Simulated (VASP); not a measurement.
**SnSe2: single point with LDA**

The system is SnSe2, a slab with vacuum.

```
CELL_PARAMETERS angstrom
3.79513 0.00000 0.00000
-1.89757 3.28668 0.00000
0.00000 0.00000 12.34092
ATOMIC_POSITIONS crystal
Sn 0.00000 0.00000 0.00000
Se 0.33333 0.66667 0.13982
Se 0.33333 0.66667 0.86018
```

```json
{
 "Program": "VASP 6.6.1",
 "Task": "single point",
 "Functional": "LDA",
 "Potentials or basis": "VASP PAW LDA potentials, release 64 (Sn_d, Se)",
 "Cutoff": "500 eV",
 "k mesh": "15 × 15 × 4",
 "Occupations": "gaussian, width 0.1 eV",
 "Spin": "no spin polarisation",
 "Dipole correction": "no",
 "Further INCAR settings": "ALGO = Normal; EDIFF = 1e-06; NBANDS = 20"
}
```

```
Largest force          : 0.401 eV/Å
Band gap on the k mesh : zero (bands 13 and 14 overlap by 0.05 eV)
```

Forces in eV/Å, atoms in the order of the input:
```
Sn   0.000  0.000  0.000
Se   0.000  0.000 -0.401
Se   0.000  0.000  0.401
```

Levels at points of the mesh, in eV from the Fermi level:
| k point | band 9 | band 10 | band 11 | band 12 | band 13 | band 14 | band 15 | band 16 | band 17 | band 18 |
| --- | --- | --- | --- | --- | --- | --- | --- | --- | --- | --- |
| (0.00, 0.00, 0.00) | -1.73 | -0.79 | -0.79 | 0.02 | 0.02 | 0.40 | 3.40 | 4.00 | 4.00 | 5.05 |
| (0.00, 0.00, 0.50) | -1.73 | -0.79 | -0.79 | 0.02 | 0.02 | 0.41 | 3.37 | 4.00 | 4.00 | 5.43 |

Run time: 3.6 min on 1 thread of Intel(R) Xeon(R) Processor (Emerald Rapids), with other jobs on the host, peak memory 0.36 GiB.

Caveat: there is no dipole correction, which matters where the two faces differ; spin-orbit coupling is left out, which moves the levels of the heavy elements.
